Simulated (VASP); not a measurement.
A run of VASP 6.6.1 is set up as follows.

File INCAR:

```
PREC = Accurate ; ENCUT = 500
EDIFF = 1E-6 ; ISMEAR = 0
SIGMA = 0.15 ; LREAL = F
LASPH = T ; NELM = 120
ALGO = Normal ; ISIF = 2
LWAVE = F ; LCHARG = T
GGA = PE ; LELF = T
LVHAR = T ; NBANDS = 31
GGA_COMPAT = F
```

Contents of KPOINTS:

```
Automatic mesh
0
Gamma
  3 3 2
```

Contents of POSCAR:

```
GaAg2SbS
1.0
    3.6407605644      0.0000000000      0.0000000000
    0.0000000000      3.6407605644      0.0000000000
    0.0000000000      0.0000000000      8.2109110854
Ga Ag Sb S
1 2 1 1
Direct
    0.5000000000      0.5000000000      0.0000000000
    0.0000000000      0.0000000000      0.6852154528
    0.0000000000      0.0000000000      0.3147845472
    0.5000000000      0.5000000000      0.5000000000
    0.0000000000      0.0000000000      0.0000000000
```

Potentials or basis: VASP PAW PBE potentials, release 64 (Ga_d, Ag, Sb, S).

Run with:

```bash
$ cat potpaw_PBE.64/Ga_d/POTCAR potpaw_PBE.64/Ag/POTCAR potpaw_PBE.64/Sb/POTCAR potpaw_PBE.64/S/POTCAR > POTCAR
$ mpirun -np 1 vasp_std > vasp.out
```

**Question.** Estimate the pressure.

**Answer.** 0.0 GPa.

**Question.** Predict the band gap on the k mesh.

**Answer.** Zero (bands 23 and 24 overlap by 2.15 eV).

Forces on the atoms (eV/Å):
```
Ga   0.000  0.000  0.000
Ag   0.000  0.000  0.015
Ag   0.000  0.000 -0.015
Sb   0.000  0.000  0.000
S    0.000  0.000  0.000
```

Caveat: the k points lie up to 0.58 Å⁻¹ apart, too coarse for converged energies and pressures of a metal; spin-orbit coupling is left out, which moves the levels of the heavy elements.

The PBE single point behind this (5 atoms in its input) took 22 s of wall time on one MPI rank of Intel Xeon 8481C. The host was shared with other jobs, which can slow a run.
